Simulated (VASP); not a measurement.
# Bi2Se3 (R-3m) in VASP: notebook, part 2 of 2

VASP 6.6.1. The steps go on from the part before.

## (4) Single point, PBEsol

This run uses another cell than the first one, of 27.62 Å³/atom.

File INCAR:

```
PREC = Accurate
ENCUT = 520
EDIFF = 1E-6
ISMEAR = 0
SIGMA = 0.01
LREAL = F
LASPH = T
NELM = 60
ALGO = Normal
ISIF = 2
LWAVE = F
LCHARG = F
GGA = PS
NBANDS = 32
```

File KPOINTS:

```
Automatic mesh
0
Gamma
  6 6 6
```

File POSCAR:

```
Bi2Se3
1.0
    2.0529205238      1.1852541352      9.4597200205
   -2.0529205238      1.1852541352      9.4597200205
    0.0000000000     -2.3705082703      9.4597200205
Bi Se
2 3
Direct
    0.4008000000      0.4008000000      0.4008000000
    0.5992000000      0.5992000000      0.5992000000
    0.0000000000      0.0000000000      0.0000000000
    0.2117000000      0.2117000000      0.2117000000
    0.7883000000      0.7883000000      0.7883000000
```

Potentials or basis: VASP PAW PBE potentials, release 64 (Bi_d, Se).

Command:

```sh
cat potpaw_PBE.64/Bi_d/POTCAR potpaw_PBE.64/Se/POTCAR > POTCAR
mpirun -np 1 vasp_std > vasp.out
```

OUTCAR:

```text
PREC = Accurate
   ENCUT = 520
   EDIFF = 1E-6
   ISMEAR = 0
   LREAL = F
   LASPH = T
   NELM = 60
   ISIF = 2
   GGA = PS

 ion  position               nearest neighbor table
   1  0.401  0.401  0.401-   5 2.83   5 2.83   5 2.83   3 3.05   3 3.05   3 3.05
   2  0.599  0.599  0.599-   4 2.83   4 2.83   4 2.83   3 3.05   3 3.05   3 3.05
   3  0.000  0.000  0.000-   2 3.05   1 3.05   2 3.05   2 3.05   1 3.05   1 3.05
   4  0.212  0.212  0.212-   2 2.83   2 2.83   2 2.83
   5  0.788  0.788  0.788-   1 2.83   1 2.83   1 2.83

  LATTYP: Found a trigonal (rhomboedric) cell.
 ALAT       =     9.7522106678
 COS(alpha) =     0.9113725773

  Lattice vectors:

 A1 = (   2.0529205238,   1.1852541352,   9.4597200205)
 A2 = (  -2.0529205238,   1.1852541352,   9.4597200205)
 A3 = (   0.0000000000,  -2.3705082703,   9.4597200205)

Analysis of symmetry for initial positions (statically):
=====================================================================
 Subroutine PRICEL returns:
 Original cell was already a primitive cell.
[... 171 lines left out ...]
  ext. energy  EPLUGINS =         0.00000000
  ---------------------------------------------------
  free energy    TOTEN  =       -22.03493192 eV

  energy without entropy =      -22.03493192  energy(sigma->0) =      -22.03493192

 E-fermi :   5.2142     XC(G=0):  -9.8040

 val. band max:        5.1628186053   @ k =   0.0000   0.0000   0.0000
 cond. band min:       5.2812511907   @ k =   0.0000   0.0000   0.0000
 fundamental gap:      0.1184325853
 Fermi energy:         5.2142395581

 k-point     1 :       0.0000    0.0000    0.0000
  band No.  band energies     occupation
      1     -17.9127      2.00000
      2     -17.9127      2.00000
      3     -17.9105      2.00000
      4     -17.9105      2.00000
      5     -17.8994      2.00000
      6     -17.8965      2.00000
[... 829 lines left out ...]
     31      10.2059      0.00000
     32      11.5224      0.00000

 [... further k-points ...]
[... 5 lines left out ...]
  --------------------------------------------------------------------------------------
  -------------------------------------------------------------------------------------
  Total        1.2915031      1.2915030      1.3029810      0.0000000      0.0000000      0.0000000
  in kB       14.9827972     14.9827951     15.1159529      0.0000000      0.0000000      0.0000000
  external PRESSURE =      15.0271817 kB  Pullay stress =       0.0000000 kB

 VOLUME and BASIS-vectors are now :
 -----------------------------------------------------------------------------
  energy-cutoff  :      520.00
  volume of cell :      138.11
      direct lattice vectors                 reciprocal lattice vectors
     2.052920524  1.185254135  9.459720021     0.243555459  0.140616819  0.035237125
    -2.052920524  1.185254135  9.459720021    -0.243555459  0.140616819  0.035237125
     0.000000000 -2.370508270  9.459720021     0.000000000 -0.281233639  0.035237125

 POSITION                                       TOTAL-FORCE (eV/Angst)
 -----------------------------------------------------------------------------------
      0.00000      0.00000     11.37437         0.000000     -0.000000     -0.277654
      0.00000      0.00000     17.00479         0.000000      0.000000      0.277654
      0.00000      0.00000      0.00000         0.000000     -0.000000      0.000000
      0.00000      0.00000      6.00787         0.000000     -0.000000     -0.315153
      0.00000      0.00000     22.37129         0.000000      0.000000      0.315153
 -----------------------------------------------------------------------------------
    total drift:                                0.000000      0.000000     -0.000000

  FREE ENERGIE OF THE ION-ELECTRON SYSTEM (eV)
  ---------------------------------------------------
  free  energy   TOTEN  =       -22.0349319238 eV

  energy  without entropy=      -22.0349319238  energy(sigma->0) =      -22.03493192
```

stdout:

```text
POSCAR found type information on POSCAR BiSe
 POSCAR found :  2 types and       5 ions
 scaLAPACK will be used
 -----------------------------------------------------------------------------
|                                                                             |
|                                                                             |
|     You enforced a specific xc type in the INCAR file but a different       |
|     I HOPE YOU KNOW WHAT YOU ARE DOING!                                     |
|                                                                             |
 -----------------------------------------------------------------------------

 LDA part: xc-table for (Slater+PW92), standard interpolation
 POSCAR, INCAR and KPOINTS ok, starting setup
 FFT: planning ... GRIDC
 FFT: planning ... GRID_SOFT
 FFT: planning ... GRID
 WAVECAR not read
 entering main loop
```

Wall time 26 min (1 thread of Intel Xeon 8259CL, shared host); peak memory 0.94 GiB.

Results:

```
Free energy            : -22.0349 eV
Pressure               : 1.5 GPa
Largest force          : 0.315 eV/Å
Band gap on the k mesh : 0.12 eV
```

Forces in eV/Å, atoms in the order of the input:
```
Bi   0.000  0.000 -0.278
Bi   0.000  0.000  0.278
Se   0.000  0.000  0.000
Se   0.000  0.000 -0.315
Se   0.000  0.000  0.315
```

Caveat: the PAW data sets were made with another functional, which shifts forces and pressure a little; spin-orbit coupling is left out, which moves the levels of the heavy elements. A k mesh can miss the band edges.

## (5) Summary

```tsv
cell	gap on the mesh (eV)	pressure (GPa)	largest force (eV/Å)
a = 9.571 Å, angles 24.3°, 5 atoms	0.07	6.0	0.82
a = 9.662 Å, angles 24.3°, 5 atoms	0.09	3.6	0.56
a = 9.752 Å, angles 24.3°, 5 atoms	0.12	1.5	0.32
```

Alike in all rows: task single point; level PBEsol; potentials or basis VASP PAW PBE potentials, release 64 (Bi_d, Se); no spin polarisation; k mesh 6 × 6 × 6; cutoff (eV) 520; smearing gaussian 0.01 eV.

Caveats: the PAW data sets were made with another functional, which shifts forces and pressure a little; spin-orbit coupling is left out, which moves the levels of the heavy elements; the cell stands under pressure (at least some runs).

Total energies depend on the potentials used, so only differences within one code and one set of settings carry meaning.
